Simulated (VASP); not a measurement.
Here is a VASP 6.6.1 calculation.

Contents of INCAR:

```
PREC = Accurate ; ENCUT = 1000
EDIFF = 1E-6 ; ISMEAR = 0
SIGMA = 0.1 ; LREAL = Auto
LASPH = T ; NELM = 120
ALGO = Normal ; ISIF = 2
LWAVE = F ; LCHARG = T
LDIPOL = T ; IDIPOL = 3
DIPOL = 0.5 0.5 0.311 ; GGA = PE
LELF = T ; LVHAR = T
LVACPOTAV = T ; NBANDS = 36
GGA_COMPAT = F ; NELMDL = -8
```

Contents of KPOINTS:

```
regular mesh
0
Gamma
  6 6 1
```

The input POSCAR:

```
Be16CO
1.0
    4.5254381410      0.0000000000      0.0000000000
   -2.2627190705      3.9191443934      0.0000000000
    0.0000000000      0.0000000000     23.4761687145
Be C O
16 1 1
Direct
    0.3333333333      0.1666666667      0.1703855535
    0.3333333333      0.6666666667      0.1703855535
    0.8333333333      0.1666666667      0.1703855535
    0.8333333333      0.6666666667      0.1703855535
    0.1666666667      0.3333333333      0.2463521558
    0.1666666667      0.8333333333      0.2463521558
    0.6666666667      0.3333333333      0.2463521558
    0.6666666667      0.8333333333      0.2463521558
    0.3333333333      0.1666666667      0.3241941575
    0.3333333333      0.6666666667      0.3241941575
    0.8333333333      0.1666666667      0.3241941575
    0.8333333333      0.6666666667      0.3241941575
    0.1666666667      0.3333333333      0.4036505628
    0.1666666667      0.8333333333      0.4036505628
    0.6666666667      0.3333333333      0.4036505628
    0.6666666667      0.8333333333      0.4036505628
    0.1666666667      0.3333333333      0.4939549062
    0.2713124495      0.2286875505      0.5288943324
```

Potentials or basis: VASP PAW PBE potentials, release 64 (Be, C_h, O_h).

The run is started by

```console
$ cat potpaw_PBE.64/Be/POTCAR potpaw_PBE.64/C_h/POTCAR potpaw_PBE.64/O_h/POTCAR > POTCAR
$ mpirun -np 1 vasp_std > vasp.out
```

Question: What does it give for the largest force?

Answer: 1.587 eV/Å.

Question: What does it give for the band gap on the k mesh?

Answer: Zero (bands 21 and 22 overlap by 1.72 eV).

Forces on the atoms (eV/Å):
```
Be  -0.026  0.015 -0.237
Be  -0.008 -0.028 -0.176
Be   0.020  0.022 -0.176
Be   0.020 -0.012 -0.228
Be  -0.011  0.006  0.423
Be  -0.006 -0.003  0.258
Be   0.000  0.007  0.258
Be   0.006 -0.004  0.185
Be   0.168 -0.097 -0.125
Be   0.003  0.157  0.105
Be  -0.135 -0.081  0.105
Be  -0.031  0.018 -0.160
Be  -0.052  0.030  1.076
Be  -0.088  0.244 -0.460
Be  -0.255 -0.046 -0.460
Be   0.093 -0.054 -0.340
C    1.358 -0.784  0.245
O   -1.057  0.610 -0.290
```

Cost: the PBE single point behind this (18 atoms in its input) took 30 min of wall time on one MPI rank of Intel Xeon Platinum 8375C (Ice Lake). The host was shared with other jobs, which can slow a run.
